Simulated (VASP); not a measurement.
# LaGa15As15 (a cell with a defect) in VASP: single point with HSE06

Aim: the single point of LaGa15As15 (a cell with a defect) with HSE06.

Program: VASP 6.6.1. These are calculated values, not measurements. Logs are shortened: lines on timing, memory, paths and dates and some standing lists are left out, and cuts for length are marked.

## (1) The cell of the first run

The cell holds a defect, 31 atoms: a = 9.812 Å, b = 9.812 Å, c = 9.812 Å, α = 109.47°, β = 109.47°, γ = 109.47°.

## (2) Single point, HSE06

File POSCAR:

```
LaGa15As15
1.0
   -5.6649742000      5.6649742000     -5.6649742000
    5.6649742000      5.6649742000      5.6649742000
    5.6649742000     -5.6649742000     -5.6649742000
Ga La As
15 1 15
Direct
    0.0077549500      0.0134831000      0.0028562600
    0.0021071500      0.2587500000      0.7443178300
   -0.0014668600      0.5027673300      0.4989045900
   -0.0506893100      0.6980221400      0.1952081200
    0.2529968900      0.0017108700      0.8026135100
    0.2529538300      0.5025333600      0.2445951000
    0.2529043100      0.7467791300     -0.0002415100
    0.5566443300      0.0018176100      0.4989082900
    0.4982576100      0.2586831500      0.2480661000
    0.5038221800      0.5095492700     -0.0050295300
    0.5072605300      0.7568300500      0.7531986700
    0.7566522700      0.0133262100      0.2534708600
    0.7520577400      0.2459240800     -0.0019635100
    0.7490814800      0.5095094600      0.7497264400
    0.7536591400      0.7468429300      0.4989051800
    0.2522671600      0.1609087300      0.4988812000
   -0.0029063000      0.0052513400      0.7425566100
    0.0029186300      0.4965755400      0.2488816300
    0.0092326700      0.7615928300     -0.0007097800
    0.0077980800      0.2578792700      0.4988872000
    0.2530449700      0.2577969200      0.2542341300
    0.2530234200      0.5004151200     -0.0027616000
    0.2529459700      0.7465952400      0.7489219700
    0.4965690600      0.0052373400      0.2429715100
    0.5088492700      0.2611997900     -0.0015101700
    0.4976975800      0.5024515300      0.7435695200
    0.5028461400      0.7467198300      0.4988964000
    0.7546744800      0.0020748500      0.0005602700
    0.7525338600      0.2611811100      0.7548332800
    0.7511292700      0.5004521100      0.4988980800
    0.7534592400      0.7616099100      0.2552626000
```

File INCAR.step1:

```
ALGO = Normal ; EDIFF = 1E-5
ENCUT = 400 ; GGA = PE
GGA_COMPAT = False ; ISIF = 2
ISMEAR = -1 ; LASPH = True
LCHARG = False ; LMAXMIX = 6
LREAL = Auto ; LWAVE = True
NBANDS = 162 ; NELECT = 278.0
NELM = 200 ; PREC = Accurate
SIGMA = 0.01
```

File INCAR.step2:

```
ALGO = Normal ; EDIFF = 1E-6
ENCUT = 400 ; GGA = PE
GGA_COMPAT = False ; HFSCREEN = 0.2079
ISIF = 2 ; ISMEAR = -1
ISTART = 1 ; LASPH = True
LCHARG = False ; LHFCALC = True
LMAXMIX = 6 ; LREAL = Auto
LWAVE = False ; NBANDS = 162
NELECT = 278.0 ; NELM = 200
PREC = Accurate ; PRECFOCK = Fast
SIGMA = 0.01
```

File KPOINTS:

```
Automatic mesh
0
Gamma
  1 1 1
  0.25 0.25 0.25
```

Potentials or basis: VASP PAW PBE potentials, release 64 (Ga_d, La, As).

The run is started by

```
$ cat potpaw_PBE.64/Ga_d/POTCAR potpaw_PBE.64/La/POTCAR potpaw_PBE.64/As/POTCAR > POTCAR
$ cp INCAR.step1 INCAR
$ mpirun -np 1 vasp_std > vasp.out
$ cp INCAR.step2 INCAR
$ mpirun -np 1 vasp_std > vasp.out
```

OUTCAR:

```text
EDIFF = 1E-6
   ENCUT = 400
   GGA = PE
   HFSCREEN = 0.2079
   ISIF = 2
   ISMEAR = -1
   ISTART = 1
   LASPH = True
   LHFCALC = True
   LREAL = Auto
   NELECT = 278.0
   NELM = 200
   PREC = Accurate
   PRECFOCK = Fast

 ion  position               nearest neighbor table
   1  0.008  0.013  0.003-  21 2.42  28 2.44  19 2.47  17 2.49
   2  0.002  0.259  0.744-  20 2.42  22 2.44  17 2.47  29 2.49
   3  0.999  0.503  0.499-  30 2.42  20 2.43  23 2.45  18 2.45
   4  0.949  0.698  0.195-  18 2.38  31 2.40  19 2.40
   5  0.253  0.002  0.803-  23 2.38  17 2.40  25 2.40
   6  0.253  0.503  0.245-  22 2.42  21 2.43  27 2.45  18 2.45
   7  0.253  0.747  1.000-  22 2.41  24 2.44  19 2.44  23 2.46
   8  0.557  0.002  0.499-  27 2.38  24 2.40  29 2.40
   9  0.498  0.259  0.248-  21 2.42  30 2.44  24 2.46  25 2.49
  10  0.504  0.510  0.995-  26 2.42  22 2.44  25 2.47  31 2.49
  11  0.507  0.757  0.753-  28 2.42  26 2.43  27 2.45  23 2.45
  12  0.757  0.013  0.253-  20 2.42  28 2.44  31 2.47  24 2.49
  13  0.752  0.246  0.998-  28 2.41  29 2.44  25 2.44  18 2.46
  14  0.749  0.510  0.750-  26 2.42  30 2.44  29 2.46  19 2.49
  15  0.754  0.747  0.499-  30 2.41  17 2.44  31 2.44  27 2.46
  16  0.252  0.161  0.499-  20 2.86  21 2.86  26 2.86
  17  0.997  0.005  0.743-   5 2.40  15 2.44   2 2.47   1 2.49
  18  0.003  0.497  0.249-   4 2.38   3 2.45   6 2.45  13 2.46
  19  0.009  0.762  0.999-   4 2.40   7 2.44   1 2.47  14 2.49
  20  0.008  0.258  0.499-   2 2.42  12 2.42   3 2.43  16 2.86
  21  0.253  0.258  0.254-   9 2.42   1 2.42   6 2.43  16 2.86
  22  0.253  0.500  0.997-   7 2.41   6 2.42   2 2.44  10 2.44
  23  0.253  0.747  0.749-   5 2.38   3 2.45  11 2.45   7 2.46
  24  0.497  0.005  0.243-   8 2.40   7 2.44   9 2.46  12 2.49
  25  0.509  0.261  0.998-   5 2.40  13 2.44  10 2.47   9 2.49
  26  0.498  0.502  0.744-  14 2.42  10 2.42  11 2.43  16 2.86
  27  0.503  0.747  0.499-   8 2.38   6 2.45  11 2.45  15 2.46
  28  0.755  0.002  0.001-  13 2.41  11 2.42  12 2.44   1 2.44
  29  0.753  0.261  0.755-   8 2.40  13 2.44  14 2.46   2 2.49
  30  0.751  0.500  0.499-  15 2.41   3 2.42   9 2.44  14 2.44
  31  0.753  0.762  0.255-   4 2.40  15 2.44  12 2.47  10 2.49

  LATTYP: Found a body centered cubic cell.
 ALAT       =    11.3299484000

  Lattice vectors:

 A1 = (  -5.6649742000,   5.6649742000,  -5.6649742000)
 A2 = (   5.6649742000,   5.6649742000,   5.6649742000)
 A3 = (   5.6649742000,  -5.6649742000,  -5.6649742000)

Analysis of symmetry for initial positions (statically):
=====================================================================
 Subroutine PRICEL returns:
 Original cell was already a primitive cell.

 Routine SETGRP: Setting up the symmetry group for a
 body centered cubic supercell.

 Subroutine GETGRP returns: Found  1 space group operations
 (whereof  1 operations were pure point group operations)
 out of a pool of 48 trial point group operations.

The static configuration has the point symmetry C_1 .

Analysis of symmetry for dynamics (positions and initial velocities):
=====================================================================
 Subroutine PRICEL returns:
 Original cell was already a primitive cell.

 Routine SETGRP: Setting up the symmetry group for a
 body centered cubic supercell.

 Subroutine GETGRP returns: Found  1 space group operations
 (whereof  1 operations were pure point group operations)
 out of a pool of 48 trial point group operations.

The dynamic configuration has the point symmetry C_1 .

 Subroutine INISYM returns: Found  1 space group operations
 (whereof  1 operations are pure point group operations),
 and found     1 'primitive' translations

----------------------------------------------------------------------------------------

                                     Primitive cell

  volume of cell :     727.1999

  direct lattice vectors                    reciprocal lattice vectors
    -5.664974200  5.664974200 -5.664974200     0.000000000  0.088261655 -0.088261655
     5.664974200  5.664974200  5.664974200     0.088261655  0.088261655  0.000000000
     5.664974200 -5.664974200 -5.664974200     0.088261655  0.000000000 -0.088261655

  length of vectors
     9.812023138  9.812023138  9.812023138     0.124820830  0.124820830  0.124820830

  position of ions in fractional coordinates (direct lattice)
     0.007754950  0.013483100  0.002856260
     0.002107150  0.258750000  0.744317830
     0.998533140  0.502767330  0.498904590
     0.949310690  0.698022140  0.195208120
     0.252996890  0.001710870  0.802613510
     0.252953830  0.502533360  0.244595100
[... 23 lines left out ...]
     0.751129270  0.500452110  0.498898080
     0.753459240  0.761609910  0.255262600

  ion indices of the primitive-cell ions
   primitive index   ion index
                 1           1
                 2           2
                 3           3
                 4           4
                 5           5
                 6           6
[... 23 lines left out ...]
                30          30
                31          31

----------------------------------------------------------------------------------------

 KPOINTS: Automatic mesh

Automatic generation of k-mesh.
 Grid dimensions read from file:
 generate k-points for:    1    1    1

 Generating k-lattice:

  Cartesian coordinates                     Fractional coordinates (reciprocal lattice)
     0.000000000  0.088261655 -0.088261655     1.000000000  0.000000000  0.000000000
     0.088261655  0.088261655  0.000000000     0.000000000  1.000000000  0.000000000
     0.088261655  0.000000000 -0.088261655     0.000000000  0.000000000  1.000000000

  Length of vectors
     0.124820830  0.124820830  0.124820830

  Shift w.r.t. Gamma in fractional coordinates (k-lattice)
     0.250000000  0.250000000  0.250000000

 Subroutine IBZKPT returns following result:
 ===========================================

 Found      1 irreducible k-points:

 Following reciprocal coordinates:
            Coordinates               Weight
  0.250000  0.250000  0.250000      2.000000
   k-points           NKPTS =      1   k-points in BZ     NKDIM =      2   number of bands    NBANDS=    162
   number of dos      NEDOS =    301   number of ions     NIONS =     31
   total plane-waves  NPLWV = 262144
   dimension x,y,z NGX =    64 NGY =   64 NGZ =   64
   dimension x,y,z NGXF=   128 NGYF=  128 NGZF=  128
   ions per type =              15   1  15
   NGX,Y,Z   is equivalent  to a cutoff of  10.84, 10.84, 10.84 a.u.
   NGXF,Y,Z  is equivalent  to a cutoff of  21.69, 21.69, 21.69 a.u.
 SYSTEM =  unknown system
   PREC   = accura    normal or accurate (medium, high low for compatibility)
   ISTART =      1    job   : 0-new  1-cont  2-samecut
   ICHARG =      0    charge: 1-file 2-atom 10-const
   ISPIN  =      1    spin polarized calculation?
   LNONCOLLINEAR =      F non collinear calculations
   LSORBIT =      F    spin-orbit coupling
   LASPH  =      T    aspherical Exc in radial PAW
   ENCUT  =  400.0 eV  29.40 Ry    5.42 a.u.  16.00 16.00 16.00*2*pi/ulx,y,z
   NELM   =    200;   NELMIN=  2; NELMDL=  0     # of ELM steps
   EDIFF  = 0.1E-05   stopping-criterion for ELM
   LREAL  =      T    real-space projection
   EDIFFG = 0.1E-04   stopping-criterion for IOM
   NSW    =      0    number of steps for IOM
   IBRION =     -1    ionic relax: 0-MD 1-quasi-New 2-CG
   NFREE  =      0    steps in history (QN), initial steepest desc. (CG)
   ISIF   =      2    stress and relaxation
   ISYM   =      3    0-nonsym 1-usesym 2-fastsym
   POTIM  = 0.5000    time-step for ionic-motion
   TEBEG  =    0.0;   TEEND  =   0.0 temperature during run
   PSTRESS=    0.0 pullay stress
   NELECT =     278.0000    total number of electrons
   NUPDOWN=      -1.0000    fix difference up-down
   EMIN   =  10.00;   EMAX   =-10.00  energy-range for DOS
   EFERMI =   0.00;   METHOD = LEGACY
   ISMEAR =    -1;   SIGMA  =   0.01  broadening in eV -4-tet -1-fermi 0-gaus
   EFERMI_NEDOS =   21; number of points for ismear=-14 and -15
   IALGO  =     38    algorithm
   IMIX   =      1    mixing-type and parameters
     AMIX     =   0.40;   BMIX     =  1.00
     AMIX_MAG =   1.60;   BMIX_MAG =  1.00
  volume/ion in A,a.u.               =      23.46       158.30
  Fermi-wavevector in a.u.,A,eV,Ry     =   1.188152  2.245281 19.207400  1.411704
  Thomas-Fermi vector in A             =   2.324287
   LORBIT       =      0    0 simple, 1 ext, 2 COOP (PROOUT), +10 PAW based schemes
   GGA     = PE    functional components
   LHFCALC =     T    Hartree Fock is set to
   PRECFOCK=fast      Normal, Fast or Accurate (Low or Medium for compatibility)
   ENCUT4O =  -1.0   cutoff for four orbital integrals eV
   NKREDX  =     1    reduce k-point grid by
   NKREDY  =     1    reduce k-point grid by
   NKREDZ  =     1    reduce k-point grid by
   AEXX    =    0.2500 exact exchange contribution
   HFSCREEN=    0.2079 screening length (either q_TF or 0.3 A-1)
   HFSCREENC=   0.2079 screening length for correlation (either q_TF or 0.3 A-1)
   ENCUTFOCK=  -1.0 apply spherical cutoff to Coloumb kernel
   IVDW    =     0    specifies the selected vdW correction
   LEPSILON=     F    determine dielectric tensor
   LRPA    =     F    only Hartree local field effects (RPA)
 non-spin polarized calculation
  energy-cutoff  :      400.00
  volume of cell :      727.20
 maximum number of plane-waves:     13172
 NGX is ok and might be reduce to    64
  NGX = 36; NGY = 36; NGZ = 36

 number of electron     278.0000003 magnetization

 Free energy of the ion-electron system (eV)
  ---------------------------------------------------
  ext. energy  EPLUGINS =         0.00000000
  ---------------------------------------------------
  free energy    TOTEN  =      -162.72467348 eV

  energy without entropy =     -162.72467348  energy(sigma->0) =     -162.72467348

 E-fermi :   3.2666     XC(G=0):  -7.7966

 val. band max:        3.0002972361   @ k =   0.2500   0.2500   0.2500
 cond. band min:       4.4331324684   @ k =   0.2500   0.2500   0.2500
 fundamental gap:      1.4328352322
 Fermi energy:         3.2666072288

 k-point     1 :       0.2500    0.2500    0.2500
  band No.  band energies     occupation
      1     -32.2748      2.00000
      2     -14.9464      2.00000
      3     -14.9397      2.00000
      4     -14.9393      2.00000
      5     -14.2830      2.00000
      6     -14.2828      2.00000
[... 143 lines left out ...]
    150       6.5385      0.00000
    151       6.5607      0.00000
 [bands above 151 left out]

------------------------ aborting loop because EDIFF is reached ----------------------------------------

  FORCE on cell =-STRESS in cart. coord.  units (eV):
  Direction    XX          YY          ZZ          XY          YZ          ZX
  --------------------------------------------------------------------------------------
  -------------------------------------------------------------------------------------
  Total      -16.8954322    -16.9070731    -16.9275275      0.8160273      0.8523768      0.8824881
  in kB      -37.2242614    -37.2499087    -37.2949742      1.7978831      1.8779689      1.9443105
  external PRESSURE =     -37.2563814 kB  Pullay stress =       0.0000000 kB

 VOLUME and BASIS-vectors are now :
 -----------------------------------------------------------------------------
  energy-cutoff  :      400.00
  volume of cell :      727.20
      direct lattice vectors                 reciprocal lattice vectors
    -5.664974200  5.664974200 -5.664974200     0.000000000  0.088261655 -0.088261655
     5.664974200  5.664974200  5.664974200     0.088261655  0.088261655  0.000000000
     5.664974200 -5.664974200 -5.664974200     0.088261655  0.000000000 -0.088261655

 POSITION                                       TOTAL-FORCE (eV/Angst)
 -----------------------------------------------------------------------------------
      0.04863      0.10413      0.01627         0.025234     -0.015883      0.010639
      5.67042     -2.73879     -2.76267         0.006495      0.026203     -0.017351
      0.01778      5.67855     -5.63478        -0.018436     -0.004647     -0.019422
     -0.31769      8.22625     -2.52939        -0.111677     -0.111080      0.101803
      3.12326     -3.10387     -5.97031         0.102408     -0.109984     -0.111793
      2.79949      2.89419      0.02824        -0.002402     -0.017612     -0.017505
[... 23 lines left out ...]
      1.40617      4.26393     -4.24632         0.005427      0.020745      0.004282
      1.49223      7.13677     -1.39988        -0.057329      0.001878     -0.022509
 -----------------------------------------------------------------------------------
    total drift:                               -0.006035     -0.013360      0.011740

  FREE ENERGIE OF THE ION-ELECTRON SYSTEM (eV)
  ---------------------------------------------------
  free  energy   TOTEN  =      -162.7246734805 eV

  energy  without entropy=     -162.7246734805  energy(sigma->0) =     -162.72467348
```

Run time: 85 min. Hardware: 1 thread of AMD EPYC 7R13, shared host; peak memory 0.83 GiB.

What came out:

```yaml
Free_energy: -162.7247 eV
Largest_force: 0.200 eV/Å
```

Forces in eV/Å, atoms in the order of the input:
```
Ga   0.025 -0.016  0.011
Ga   0.006  0.026 -0.017
Ga  -0.018 -0.005 -0.019
Ga  -0.112 -0.111  0.102
Ga   0.102 -0.110 -0.112
Ga  -0.002 -0.018 -0.018
Ga  -0.015 -0.014 -0.014
Ga  -0.109  0.101 -0.110
Ga   0.026  0.009 -0.017
Ga   0.010 -0.016  0.025
Ga  -0.017 -0.017 -0.003
Ga  -0.017  0.026  0.005
Ga  -0.014 -0.014 -0.015
Ga  -0.017  0.009  0.026
Ga  -0.014 -0.012 -0.015
La   0.115  0.119  0.114
As  -0.016 -0.001 -0.056
As   0.020  0.030  0.050
As   0.005 -0.066 -0.016
As   0.090 -0.123  0.093
As  -0.104  0.094  0.093
As   0.020  0.006  0.009
As   0.042  0.030  0.027
As  -0.002 -0.018 -0.057
As  -0.014 -0.064  0.005
As   0.094  0.094 -0.114
As   0.018  0.049  0.028
As   0.007  0.012  0.018
As  -0.056 -0.023 -0.003
As   0.005  0.021  0.004
As  -0.057  0.002 -0.023
```

Levels at points of the mesh, in eV from the Fermi level:
```csv
k point,band 135,band 136,band 137,band 138,band 139,band 140,band 141,band 142,band 143,band 144
"(0.25, 0.25, 0.25)",-0.46,-0.45,-0.33,-0.27,-0.27,1.17,2.10,2.10,2.21,2.37
```

Caveat: the k points lie up to 0.78 Å⁻¹ apart; the cell carries a net charge on a neutralising background, which shifts energy and pressure; the cell is charged against a uniform background, so pressure and absolute levels hang on convention; the PAW data sets were made with another functional, which shifts forces and pressure a little; spin-orbit coupling is left out, which moves the levels of the heavy elements.
